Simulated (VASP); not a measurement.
Write the native input for VASP 6.6.1 that does the following.

- Task: single point
- Functional: PBE
- Potentials or basis: VASP PAW PBE potentials, release 64 (La)
- Cutoff: 520 eV
- k mesh: 4 × 4 × 4
- Occupations: gaussian, width 0.1 eV
- Spin: no spin polarisation
- Dipole correction: no
- Further INCAR settings: ALGO = Normal; EDIFF = 1e-07; NBANDS = 24

The structure of La lies in POSCAR:

```
La
1.0
   -3.9298004300      3.9298004300      3.9298004300
    3.9298004300     -3.9298004300      3.9298004300
    3.9298004300      3.9298004300     -3.9298004300
La
3
Direct
    0.0000000000      0.5000000000      0.5000000000
    0.5000000000      0.0000000000      0.5000000000
    0.5000000000      0.5000000000      0.0000000000
```

The cell was generated, and may not be a known phase.

One way to write it, as run:

INCAR

```
  PREC = Accurate
  ENCUT = 520
  EDIFF = 1E-7
  ISMEAR = 0
  SIGMA = 0.1
  LREAL = False
  LASPH = True
  NELM = 80
  ALGO = Normal
  ISIF = 2
  LWAVE = False
  LCHARG = False
  GGA = PE
  NBANDS = 24
```

KPOINTS

```
regular mesh
0
Gamma
  4 4 4
```

Potentials or basis: VASP PAW PBE potentials, release 64 (La).

Run with:

```console
$ cat potpaw_PBE.64/La/POTCAR > POTCAR
$ mpirun -np 1 vasp_std > vasp.out
```

It gave:

| Quantity | Value |
| --- | --- |
| Pressure | -4.3 GPa |
| Band gap on the k mesh | zero (an odd number of electrons rules out a gap without spin polarisation) |

Caveat: the cell stands under tension; spin-orbit coupling is left out, which moves the levels of the heavy elements.

Run time: 63 s on 1 thread of Intel(R) Xeon(R) 6975P-C (Granite Rapids) (shared host), peak memory 0.38 GiB.
